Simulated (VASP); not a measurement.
Write the native input for VASP 6.6.1 that does the following.

```yaml
Task: single point
Functional: PBE
Potentials_or_basis: VASP PAW PBE potentials, release 64 (Co_sv, O_h)
Cutoff: 1340 eV
k_mesh: 11 × 11 × 11
Occupations: fermi-dirac, width 0.05 eV
Spin: collinear spin, ferromagnetic start
Starting_moments: "[2.0, 0.0] μB"
Dipole_correction: no
Further_INCAR_settings: ALGO = Normal; EDIFF = 1e-06; NBANDS = 22
```

The structure of CoO lies in POSCAR:

```
CoO
1.0
    0.0000000000      2.1733064236      2.1733064236
    2.1733064236      0.0000000000      2.1733064236
    2.1733064236      2.1733064236      0.0000000000
Co O
1 1
Direct
    0.0000000000      0.0000000000      0.0000000000
    0.5000000000      0.5000000000      0.5000000000
```

One way to write it, as run:

INCAR

```
ALGO = Normal ; EDIFF = 1E-6
ENCUT = 1340 ; GGA = PE
GGA_COMPAT = F ; ISIF = 2
ISMEAR = -1 ; ISPIN = 2
LASPH = T ; LCHARG = F
LMAXMIX = 4 ; LORBIT = 11
LREAL = F ; LWAVE = F
MAGMOM = 2 0 ; NBANDS = 22
NELM = 200 ; PREC = Accurate
SIGMA = 0.05
```

KPOINTS

```
k-points
0
Gamma
  11 11 11
```

Potentials or basis: VASP PAW PBE potentials, release 64 (Co_sv, O_h).

Launch:

```console
$ cat potpaw_PBE.64/Co_sv/POTCAR potpaw_PBE.64/O_h/POTCAR > POTCAR
$ mpirun -np 1 vasp_std > vasp.out
```

Results of the run:

The pressure is -11.0 GPa and the band gap on the k mesh is zero (filled and empty bands overlap). The net moment is 2.99 μB per cell. The site moments are Co +2.57; O +0.24 μB. The valence electrons inside the program's atomic spheres are Co 14.84; O 3.33.

Caveat: the cell stands under tension; a cell with one magnetic atom can't hold antiferromagnetic order, which such compounds often take; semilocal functionals often make such compounds metallic where correlation or magnetic order opens a gap, which also shifts bond lengths.

Wall time 3.9 min on 1 thread of AMD EPYC 7R13 Processor (Zen 3), with other jobs on the host, peak memory 0.35 GiB.
